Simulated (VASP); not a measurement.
# WC (P-6m2) in VASP: notebook, part 2 of 2

VASP 6.6.1. The steps go on from the part before.

## 5. Relaxation of cell and atoms, LDA

This run uses another cell than the first one, of 10.13 Å³/atom.

Input file INCAR:

```
PREC = Accurate ; ENCUT = 600
EDIFF = 1E-6 ; ISMEAR = -1
SIGMA = 0.15 ; LREAL = False
LASPH = True ; NELM = 80
ALGO = Normal ; ISIF = 3
LWAVE = False ; LCHARG = False
IBRION = 2 ; NSW = 80
EDIFFG = -0.001
```

Input file KPOINTS:

```
regular mesh
0
Gamma
  18 18 12
```

Input file POSCAR:

```
WC
1.0
    2.8842797624      0.0000000000      0.0000000000
   -1.4421398812      2.4978595458      0.0000000000
    0.0000000000      0.0000000000      2.8121000670
W C
1 1
Direct
    0.0000000000      0.0000000000      0.0000000000
    0.6666666667      0.3333333333      0.5000000000
```

Potentials or basis: VASP PAW LDA potentials, release 64 (W_sv, C).

Run with:

```bash
cat potpaw_LDA.64/W_sv/POTCAR potpaw_LDA.64/C/POTCAR > POTCAR
mpirun -np 1 vasp_std > vasp.out
```

OUTCAR:

```text
PREC = Accurate
   ENCUT = 600
   EDIFF = 1E-6
   ISMEAR = -1
   LREAL = False
   LASPH = True
   NELM = 80
   ISIF = 3
   IBRION = 2
   NSW = 80
   EDIFFG = -0.001

 ion  position               nearest neighbor table
   1  0.000  0.000  0.000-   2 2.18   2 2.18   2 2.18   2 2.18   2 2.18   2 2.18
   2  0.667  0.333  0.500-   1 2.18   1 2.18   1 2.18   1 2.18   1 2.18   1 2.18

  LATTYP: Found a hexagonal cell.
 ALAT       =     2.8842797624
 C/A-ratio  =     0.9749747939

  Lattice vectors:

 A1 = (   2.8842797624,   0.0000000000,   0.0000000000)
 A2 = (  -1.4421398812,   2.4978595458,   0.0000000000)
 A3 = (   0.0000000000,   0.0000000000,   2.8121000670)

Analysis of symmetry for initial positions (statically):
=====================================================================
 Subroutine PRICEL returns:
 Original cell was already a primitive cell.

 Routine SETGRP: Setting up the symmetry group for a
 hexagonal supercell.

 Subroutine GETGRP returns: Found 12 space group operations
 (whereof 12 operations were pure point group operations)
 out of a pool of 24 trial point group operations.

The static configuration has the point symmetry D_3h.

Analysis of symmetry for dynamics (positions and initial velocities):
=====================================================================
 Subroutine PRICEL returns:
 Original cell was already a primitive cell.
[... 342 lines left out ...]
  ---------------------------------------------------
  ext. energy  EPLUGINS =         0.00000000
  ---------------------------------------------------
  free energy    TOTEN  =       -24.71306538 eV

  energy without entropy =      -24.68947113  energy(sigma->0) =      -24.70126826

 E-fermi :  11.2921     XC(G=0): -14.0768

 val. band max:       11.2592857446   @ k =   0.3333   0.2222   0.0000
 cond. band min:      11.3235294861   @ k =   0.4444   0.0556   0.4167
 fundamental gap:      0.0642437416
 Fermi energy:        11.2920778951

 k-point     1 :       0.0000    0.0000    0.0000
  band No.  band energies     occupation
      1     -62.2482      2.00000
      2     -26.4916      2.00000
      3     -26.3814      2.00000
      4     -26.3814      2.00000
      5      -3.1679      2.00000
      6       6.8247      2.00000
      7       7.8269      2.00000
      8       7.8269      2.00000
      9      11.3833      0.70508
     10      14.5198      0.00000
     11      14.5198      0.00000
     12      16.9567      0.00000
     13      16.9567      0.00000
[... 354 lines left out ...]
  band No.  band energies     occupation
      1     -62.1829      2.00000
      2     -27.2074      2.00000
      3     -26.6475      2.00000
      4     -26.3701      2.00000
      5       0.2925      2.00000
      6       4.3500      2.00000
      7       7.5749      2.00000
      8       7.6669      2.00000
      9      10.7547      1.94589
     10      13.0751      0.00001
     11      14.8708      0.00000
     12      16.1514      0.00000
     13      18.8730      0.00000

 [... further k-points ...]

------------------------ aborting loop because EDIFF is reached ----------------------------------------

  FORCE on cell =-STRESS in cart. coord.  units (eV):
  Direction    XX          YY          ZZ          XY          YZ          ZX
  --------------------------------------------------------------------------------------
  -------------------------------------------------------------------------------------
  Total       -0.0009886     -0.0009886     -0.0009831     -0.0000000      0.0000000      0.0000000
  in kB       -0.0777171     -0.0777171     -0.0772792     -0.0000000      0.0000000      0.0000000
  external PRESSURE =      -0.0775711 kB  Pullay stress =       0.0000000 kB
[... 17 lines left out ...]
  FREE ENERGIE OF THE ION-ELECTRON SYSTEM (eV)
  ---------------------------------------------------
  free  energy   TOTEN  =       -24.7130653829 eV

  energy  without entropy=      -24.6894711335  energy(sigma->0) =      -24.70126826

 reached required accuracy - stopping structural energy minimisation
```

OSZICAR:

```text
N       E                     dE             d eps       ncg     rms          rms(c)
DAV:   1     0.119280261064E+03    0.11928E+03   -0.10685E+04  6742   0.171E+03
DAV:   2    -0.234858267075E+02   -0.14277E+03   -0.13919E+03  7694   0.410E+02
DAV:   3    -0.277653172146E+02   -0.42795E+01   -0.42398E+01  8235   0.640E+01
DAV:   4    -0.278079767993E+02   -0.42660E-01   -0.42637E-01  7400   0.682E+00
[... 94 lines left out ...]
DAV:   1    -0.247130661596E+02   -0.33933E-06   -0.14683E-05  6789   0.574E-02    0.124E-02
DAV:   2    -0.247130656200E+02    0.53964E-06   -0.11391E-06  3417   0.144E-02
  16 F= -.24713066E+02 E0= -.24701268E+02  d E =-.789348E-06
       N       E                     dE             d eps       ncg     rms          rms(c)
DAV:   1    -0.247130659789E+02    0.18068E-06   -0.11738E-05  6864   0.523E-02    0.110E-02
DAV:   2    -0.247130653829E+02    0.59605E-06   -0.12033E-06  3467   0.150E-02
  17 F= -.24713065E+02 E0= -.24701268E+02  d E =-.552257E-06
```

CONTCAR:

```text
WC
   1.00000000000000
     2.8903555942058481   -0.0000000000000000    0.0000000000000000
    -1.4451777971029240    2.5031213704926087   -0.0000000000000000
     0.0000000000000000   -0.0000000000000000    2.8170847543210971
  W               C
     1     1
Direct
     0.0000000000000000    0.0000000000000000    0.0000000000000000
     0.6666666667000030    0.3333333332999970    0.5000000000000000

  0.00000000E+00  0.00000000E+00  0.00000000E+00
  0.00000000E+00  0.00000000E+00  0.00000000E+00
```

It took 5.1 min on 1 thread of AMD EPYC 9R14 (Zen 4), shared host; peak memory 0.18 GiB.

Results:

* Free energy: -24.7131 eV
* Relaxed volume: 10.19 Å³/atom
* Relaxed cell: a = 2.890 Å, b = 2.890 Å, c = 2.817 Å, α = 90.00°, β = 90.00°, γ = 120.00°
* Space group after relaxing (to 0.1 Å): P-6m2 (No. 187)
* Energy gained by relaxing: 0.5 meV/atom
* Ionic steps: 17
* Pressure after relaxing: 0.0 GPa
* Band gap on the k mesh: zero (bands 9 and 10 overlap by 1.24 eV)

Step by step:
```
step  energy change (eV)  largest force (eV/Å)  pressure (GPa)  volume (Å³)
   1              0.0000                0.0000            2.59        20.26
   2              0.0073                0.0000           -7.20        20.74
   3             -0.0010                0.0000           -0.01        20.38
   4             -0.0010                0.0000           -0.02        20.38
   5             -0.0007                0.0000            1.27        20.32
   6             -0.0010                0.0000            0.11        20.38
   7             -0.0010                0.0000            0.05        20.38
   8             -0.0010                0.0000            0.07        20.38
   9             -0.0010                0.0000            0.06        20.38
  10             -0.0010                0.0000            0.07        20.38
  11             -0.0010                0.0000            0.06        20.38
  12             -0.0010                0.0000            0.07        20.38
  13             -0.0010                0.0000            0.07        20.38
  14             -0.0010                0.0000           -0.10        20.39
  15             -0.0010                0.0000           -0.03        20.38
  16             -0.0010                0.0000           -0.03        20.38
  17             -0.0010                0.0000           -0.01        20.38
```

Final structure:
```
CELL_PARAMETERS angstrom
2.89036 0.00000 0.00000
-1.44518 2.50312 0.00000
0.00000 0.00000 2.81708
ATOMIC_POSITIONS crystal
W 0.00000 0.00000 0.00000
C 0.66667 0.33333 0.50000
```

Levels at points of the mesh, in eV from the Fermi level:
```
           k point  band 6  band 7  band 8  band 9  band 10  band 11  band 12  band 13
(0.00, 0.00, 0.00)   -4.47   -3.47   -3.47    0.09     3.23     3.23     5.66     5.66
(0.50, 0.00, 0.00)   -7.09   -3.73   -3.70   -0.49     2.32     4.56     4.93     6.89
(0.00, 0.00, 0.50)   -8.76   -2.13   -2.13   -0.68    -0.68     3.71     4.49     4.49
(0.50, 0.00, 0.50)   -6.59   -4.47   -4.19    0.35     4.47     5.39     6.81     9.28
```

Caveat: spin-orbit coupling is left out, which moves the levels of the heavy elements.

## 6. Summary

```tsv
task	cell	k mesh	cutoff (eV)	smearing	gap on the mesh (eV)	pressure (GPa)
single point	a = 2.882, b = 2.882, c = 2.824 Å, angles 90.0, 90.0, 120.0°, 2 atoms	9 × 9 × 6	520	gaussian 0.1 eV	none	1.4
single point	a = 2.884, b = 2.884, c = 2.812 Å, angles 90.0, 90.0, 120.0°, 2 atoms	15 × 15 × 12	520	gaussian 0.1 eV	none	2.6
single point	a = 2.885, b = 2.885, c = 2.812 Å, angles 90.0, 90.0, 120.0°, 2 atoms	18 × 18 × 12	520	fermi-dirac 0.15 eV	none	2.6
relaxation of cell and atoms	relaxed from a = 2.884, b = 2.884, c = 2.812 Å, angles 90.0, 90.0, 120.0°, 2 atoms	18 × 18 × 12	600	fermi-dirac 0.15 eV	none	0.0
```

Alike in all rows: level LDA; potentials or basis VASP PAW LDA potentials, release 64 (W_sv, C); no spin polarisation.

Caveats: some runs use coarse meshes; spin-orbit coupling is left out, which moves the levels of the heavy elements.

Absolute energies hang on the potentials; compare differences alone.

The gap in the log of VASP goes by the Fermi energy; the results here count the filled bands.